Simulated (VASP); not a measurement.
# HfO2 (Fm-3m) in VASP: single point with PBEsol

Aim: the single point of HfO2 with PBEsol.

Everything below comes from runs of VASP 6.6.1. Logs are shortened: lines on timing, memory, paths and dates and some standing lists are left out, and cuts for length are marked.

## 1. The cell of the first run

Symmetry: Fm-3m, No. 225, cubic system. Conventional cell: a = 5.045 Å, b = 5.045 Å, c = 5.045 Å, α = 90.00°, β = 90.00°, γ = 90.00°. Within 2.9 Å of Hf (site symmetry m-3m) lie 8 O at 2.18 Å. O (site symmetry -43m) has 4 Hf at 2.18 Å and 6 O at 2.52 Å within 2.9 Å.

## 2. Single point, PBEsol

Input file INCAR:

```
SYSTEM = HfO2
PREC = Accurate
ENCUT = 600
EDIFF = 1E-6
ISMEAR = 0
SIGMA = 0.02
LREAL = .FALSE.
LASPH = .TRUE.
NELM = 120
ALGO = Normal
ISIF = 2
LWAVE = .FALSE.
LCHARG = .TRUE.
GGA = PS
LELF = .TRUE.
LVHAR = .TRUE.
NBANDS = 18
GGA_COMPAT = .FALSE.
```

Input file KPOINTS:

```
regular mesh
0
G
  8 8 8
  0 0 0
```

Input file POSCAR:

```
HfO2
1.0
    0.0000000000      2.5222516837      2.5222516837
    2.5222516837      0.0000000000      2.5222516837
    2.5222516837      2.5222516837      0.0000000000
Hf O
1 2
Direct
    0.0000000000      0.0000000000      0.0000000000
    0.2500000000      0.2500000000      0.2500000000
    0.7500000000      0.7500000000      0.7500000000
```

Potentials or basis: VASP PAW PBE potentials, release 64 (Hf_pv, O).

The run is started by

```
cat potpaw_PBE.64/Hf_pv/POTCAR potpaw_PBE.64/O/POTCAR > POTCAR
mpirun -np 1 vasp_std > vasp.out
```

OUTCAR:

```text
SYSTEM = HfO2
   PREC = Accurate
   ENCUT = 600
   EDIFF = 1E-6
   ISMEAR = 0
   LREAL = .FALSE.
   LASPH = .TRUE.
   NELM = 120
   ISIF = 2
   GGA = PS

 ion  position               nearest neighbor table
   1  0.000  0.000  0.000-   3 2.18   3 2.18   3 2.18   2 2.18   2 2.18   2 2.18   3 2.18   2 2.18

   2  0.250  0.250  0.250-   1 2.18   1 2.18   1 2.18   1 2.18
   3  0.750  0.750  0.750-   1 2.18   1 2.18   1 2.18   1 2.18

  LATTYP: Found a face centered cubic cell.
 ALAT       =     5.0445033674

  Lattice vectors:

 A1 = (   0.0000000000,   2.5222516837,   2.5222516837)
 A2 = (   2.5222516837,   0.0000000000,   2.5222516837)
 A3 = (   2.5222516837,   2.5222516837,   0.0000000000)

Analysis of symmetry for initial positions (statically):
=====================================================================
 Subroutine PRICEL returns:
 Original cell was already a primitive cell.

 Routine SETGRP: Setting up the symmetry group for a
 face centered cubic supercell.

 Subroutine GETGRP returns: Found 48 space group operations
 (whereof 48 operations were pure point group operations)
 out of a pool of 48 trial point group operations.

The static configuration has the point symmetry O_h .

Analysis of symmetry for dynamics (positions and initial velocities):
=====================================================================
 Subroutine PRICEL returns:
 Original cell was already a primitive cell.

 Routine SETGRP: Setting up the symmetry group for a
 face centered cubic supercell.

 Subroutine GETGRP returns: Found 48 space group operations
 (whereof 48 operations were pure point group operations)
 out of a pool of 48 trial point group operations.

The dynamic configuration has the point symmetry O_h .

 Subroutine INISYM returns: Found 48 space group operations
 (whereof 48 operations are pure point group operations),
 and found     1 'primitive' translations

----------------------------------------------------------------------------------------

                                     Primitive cell

  volume of cell :      32.0919

  direct lattice vectors                    reciprocal lattice vectors
     0.000000000  2.522251684  2.522251684    -0.198235570  0.198235570  0.198235570
     2.522251684  0.000000000  2.522251684     0.198235570 -0.198235570  0.198235570
     2.522251684  2.522251684  0.000000000     0.198235570  0.198235570 -0.198235570

  length of vectors
     3.567002539  3.567002539  3.567002539     0.343354079  0.343354079  0.343354079

  position of ions in fractional coordinates (direct lattice)
     0.000000000  0.000000000  0.000000000
     0.250000000  0.250000000  0.250000000
     0.750000000  0.750000000  0.750000000

  ion indices of the primitive-cell ions
   primitive index   ion index
                 1           1
                 2           2
                 3           3

----------------------------------------------------------------------------------------

 KPOINTS: regular mesh

Automatic generation of k-mesh.
 Grid dimensions read from file:
 generate k-points for:    8    8    8

 Generating k-lattice:

  Cartesian coordinates                     Fractional coordinates (reciprocal lattice)
    -0.024779446  0.024779446  0.024779446     0.125000000  0.000000000  0.000000000
     0.024779446 -0.024779446  0.024779446     0.000000000  0.125000000  0.000000000
     0.024779446  0.024779446 -0.024779446     0.000000000  0.000000000  0.125000000

  Length of vectors
     0.042919260  0.042919260  0.042919260

  Shift w.r.t. Gamma in fractional coordinates (k-lattice)
     0.000000000  0.000000000  0.000000000

 Subroutine IBZKPT returns following result:
 ===========================================

 Found     29 irreducible k-points:

 Following reciprocal coordinates:
            Coordinates               Weight
  0.000000  0.000000  0.000000      1.000000
  0.125000  0.000000  0.000000      8.000000
  0.250000  0.000000  0.000000      8.000000
  0.375000  0.000000  0.000000      8.000000
  0.500000  0.000000  0.000000      4.000000
  0.125000  0.125000  0.000000      6.000000
[... 16 lines left out ...]
  0.500000  0.250000  0.125000     48.000000
 -0.375000  0.250000  0.125000     24.000000
 [... further k-points ...]
   k-points           NKPTS =     29   k-points in BZ     NKDIM =     29   number of bands    NBANDS=     18
   number of dos      NEDOS =    301   number of ions     NIONS =      3
   total plane-waves  NPLWV =  21952
   dimension x,y,z NGX =    28 NGY =   28 NGZ =   28
   dimension x,y,z NGXF=    56 NGYF=   56 NGZF=   56
   ions per type =               1   2
   NGX,Y,Z   is equivalent  to a cutoff of  13.05, 13.05, 13.05 a.u.
   NGXF,Y,Z  is equivalent  to a cutoff of  26.10, 26.10, 26.10 a.u.
 SYSTEM =  HfO2
   PREC   = accura    normal or accurate (medium, high low for compatibility)
   ISTART =      0    job   : 0-new  1-cont  2-samecut
   ICHARG =      2    charge: 1-file 2-atom 10-const
   ISPIN  =      1    spin polarized calculation?
   LNONCOLLINEAR =      F non collinear calculations
   LSORBIT =      F    spin-orbit coupling
   LASPH  =      T    aspherical Exc in radial PAW
   ENCUT  =  600.0 eV  44.10 Ry    6.64 a.u.   7.12  7.12  7.12*2*pi/ulx,y,z
   NELM   =    120;   NELMIN=  2; NELMDL= -5     # of ELM steps
   EDIFF  = 0.1E-05   stopping-criterion for ELM
   LREAL  =      F    real-space projection
   EDIFFG = 0.1E-04   stopping-criterion for IOM
   NSW    =      0    number of steps for IOM
   IBRION =     -1    ionic relax: 0-MD 1-quasi-New 2-CG
   NFREE  =      0    steps in history (QN), initial steepest desc. (CG)
   ISIF   =      2    stress and relaxation
   ISYM   =      2    0-nonsym 1-usesym 2-fastsym
   POTIM  = 0.5000    time-step for ionic-motion
   TEBEG  =    0.0;   TEEND  =   0.0 temperature during run
   PSTRESS=    0.0 pullay stress
   NELECT =      22.0000    total number of electrons
   NUPDOWN=      -1.0000    fix difference up-down
   EMIN   =  10.00;   EMAX   =-10.00  energy-range for DOS
   EFERMI =   0.00;   METHOD = LEGACY
   ISMEAR =     0;   SIGMA  =   0.02  broadening in eV -4-tet -1-fermi 0-gaus
   EFERMI_NEDOS =   21; number of points for ismear=-14 and -15
   IALGO  =     38    algorithm
   IMIX   =      4    mixing-type and parameters
     AMIX     =   0.40;   BMIX     =  1.00
     AMIX_MAG =   1.60;   BMIX_MAG =  1.00
  volume/ion in A,a.u.               =      10.70        72.19
  Fermi-wavevector in a.u.,A,eV,Ry     =   1.443502  2.727823 28.350422  2.083697
  Thomas-Fermi vector in A             =   2.561902
   LORBIT       =      0    0 simple, 1 ext, 2 COOP (PROOUT), +10 PAW based schemes
   GGA     = PS    functional components
   LHFCALC =     F    Hartree Fock is set to
   AEXX    =    0.0000 exact exchange contribution
   IVDW    =     0    specifies the selected vdW correction
   LEPSILON=     F    determine dielectric tensor
   LRPA    =     F    only Hartree local field effects (RPA)
 non-spin polarized calculation
 Gauss-broadening in eV      SIGMA  =   0.02
  energy-cutoff  :      600.00
  volume of cell :       32.09
 maximum number of plane-waves:      1090
   NGX = 15   NGY = 15   NGZ = 15

 number of electron      21.9999993 magnetization

 Free energy of the ion-electron system (eV)
  ---------------------------------------------------
  ext. energy  EPLUGINS =         0.00000000
  ---------------------------------------------------
  free energy    TOTEN  =       -31.63686652 eV

  energy without entropy =      -31.63686652  energy(sigma->0) =      -31.63686652

 E-fermi :   4.4287     XC(G=0): -12.1855

 val. band max:        4.2598122366   @ k =   0.5000   0.5000   0.0000
 cond. band min:       7.9710843860   @ k =   0.5000   0.5000   0.0000
 fundamental gap:      3.7112721494
 Fermi energy:         4.4287487776

 k-point     1 :       0.0000    0.0000    0.0000
  band No.  band energies     occupation
      1     -25.2966      2.00000
      2     -25.2966      2.00000
      3     -25.2966      2.00000
      4     -14.5232      2.00000
      5     -11.3473      2.00000
      6      -1.2354      2.00000
[... 10 lines left out ...]
     17      14.8700      0.00000
     18      17.9366      0.00000

 k-point     2 :       0.1250    0.0000    0.0000
  band No.  band energies     occupation
      1     -25.3708      2.00000
      2     -25.3046      2.00000
      3     -25.3046      2.00000
      4     -14.3029      2.00000
      5     -11.5279      2.00000
      6      -1.0808      2.00000
[... 10 lines left out ...]
     17      14.5880      0.00000
     18      17.7733      0.00000

 k-point     3 :       0.2500    0.0000    0.0000
  band No.  band energies     occupation
      1     -25.5425      2.00000
      2     -25.3239      2.00000
      3     -25.3239      2.00000
      4     -13.7842      2.00000
      5     -11.8866      2.00000
      6      -0.7001      2.00000
[... 10 lines left out ...]
     17      14.0912      0.00000
     18      16.9008      0.00000

 k-point     4 :       0.3750    0.0000    0.0000
  band No.  band energies     occupation
      1     -25.7047      2.00000
      2     -25.3430      2.00000
      3     -25.3430      2.00000
      4     -13.3505      2.00000
      5     -12.0758      2.00000
      6      -0.3254      2.00000
[... 10 lines left out ...]
     17      13.8279      0.00000
     18      16.4851      0.00000

 k-point     5 :       0.5000    0.0000    0.0000
  band No.  band energies     occupation
      1     -25.7693      2.00000
      2     -25.3509      2.00000
      3     -25.3509      2.00000
      4     -13.2423      2.00000
      5     -12.0580      2.00000
      6      -0.1823      2.00000
[... 10 lines left out ...]
     17      13.7881      0.00000
     18      16.8757      0.00000

 k-point     6 :       0.1250    0.1250    0.0000
  band No.  band energies     occupation
      1     -25.3770      2.00000
      2     -25.3165      2.00000
      3     -25.3165      2.00000
      4     -14.2251      2.00000
      5     -11.5891      2.00000
      6      -1.0580      2.00000
[... 10 lines left out ...]
     17      14.5287      0.00000
     18      17.6662      0.00000

 k-point     7 :       0.2500    0.1250    0.0000
  band No.  band energies     occupation
      1     -25.5039      2.00000
      2     -25.3384      2.00000
      3     -25.3373      2.00000
      4     -13.7888      2.00000
      5     -11.8933      2.00000
      6      -0.7697      2.00000
[... 10 lines left out ...]
     17      14.1758      0.00000
     18      17.3885      0.00000

 k-point     8 :       0.3750    0.1250    0.0000
  band No.  band energies     occupation
      1     -25.6551      2.00000
      2     -25.3698      2.00000
      3     -25.3576      2.00000
      4     -13.2937      2.00000
      5     -12.1455      2.00000
      6      -0.4493      2.00000
[... 10 lines left out ...]
     17      14.3824      0.00000
     18      16.8625      0.00000
[... 229 lines left out ...]
     17      16.3344      0.00000
     18      17.8228      0.00000

 k-point    20 :      -0.3750    0.3750    0.0000
  band No.  band energies     occupation
      1     -25.6974      2.00000
      2     -25.5478      2.00000
      3     -25.4052      2.00000
      4     -12.6305      2.00000
      5     -12.3260      2.00000
      6      -1.7232      2.00000
[... 10 lines left out ...]
     17      16.8227      0.00000
     18      17.7662      0.00000

 k-point    21 :       0.5000    0.5000    0.0000
  band No.  band energies     occupation
      1     -25.7959      2.00000
      2     -25.4313      2.00000
      3     -25.4313      2.00000
      4     -12.7043      2.00000
      5     -12.2265      2.00000
      6      -2.4064      2.00000
[... 10 lines left out ...]
     17      17.5011      0.00000
     18      17.7611      0.00000

 k-point    22 :       0.3750    0.2500    0.1250
  band No.  band energies     occupation
      1     -25.5943      2.00000
      2     -25.4022      2.00000
      3     -25.3486      2.00000
      4     -13.3349      2.00000
      5     -12.1572      2.00000
      6      -0.6975      2.00000
[... 10 lines left out ...]
     17      14.1799      0.00000
     18      17.4740      0.00000

 k-point    23 :       0.5000    0.2500    0.1250
  band No.  band energies     occupation
      1     -25.6737      2.00000
      2     -25.4628      2.00000
      3     -25.3704      2.00000
      4     -12.9364      2.00000
      5     -12.3050      2.00000
      6      -0.7104      2.00000
[... 10 lines left out ...]
     17      15.0202      0.00000
     18      17.3548      0.00000

 k-point    24 :      -0.3750    0.2500    0.1250
  band No.  band energies     occupation
      1     -25.7047      2.00000
      2     -25.4869      2.00000
      3     -25.3813      2.00000
      4     -12.8570      2.00000
      5     -12.2618      2.00000
      6      -0.7156      2.00000
[... 10 lines left out ...]
     17      15.1648      0.00000
     18      17.3781      0.00000

 [... further k-points ...]
[... 5 lines left out ...]
  --------------------------------------------------------------------------------------
  -------------------------------------------------------------------------------------
  Total       -0.8083980     -0.8083980     -0.8083980     -0.0000000      0.0000000      0.0000000
  in kB      -40.3590161    -40.3590161    -40.3590161     -0.0000000      0.0000000      0.0000000
  external PRESSURE =     -40.3590161 kB  Pullay stress =       0.0000000 kB

 VOLUME and BASIS-vectors are now :
 -----------------------------------------------------------------------------
  energy-cutoff  :      600.00
  volume of cell :       32.09
      direct lattice vectors                 reciprocal lattice vectors
     0.000000000  2.522251684  2.522251684    -0.198235570  0.198235570  0.198235570
     2.522251684  0.000000000  2.522251684     0.198235570 -0.198235570  0.198235570
     2.522251684  2.522251684  0.000000000     0.198235570  0.198235570 -0.198235570

 POSITION                                       TOTAL-FORCE (eV/Angst)
 -----------------------------------------------------------------------------------
      0.00000      0.00000      0.00000        -0.000000      0.000000      0.000000
      1.26113      1.26113      1.26113        -0.000000     -0.000000     -0.000000
      3.78338      3.78338      3.78338         0.000000      0.000000      0.000000
 -----------------------------------------------------------------------------------
    total drift:                                0.000000      0.000000      0.000000

  FREE ENERGIE OF THE ION-ELECTRON SYSTEM (eV)
  ---------------------------------------------------
  free  energy   TOTEN  =       -31.6368665243 eV

  energy  without entropy=      -31.6368665243  energy(sigma->0) =      -31.63686652
```

Wall time 14 s (1 thread of Intel Xeon 8481C, shared host); peak memory 0.17 GiB.

Results:

```yaml
Free_energy: -31.6369 eV
Pressure: -4.0 GPa
Band_gap_on_the_k_mesh: 3.71 eV
```

Caveat: the cell stands under tension; the PAW data sets were made with another functional, which shifts forces and pressure a little; spin-orbit coupling is left out, which moves the levels of the heavy elements.
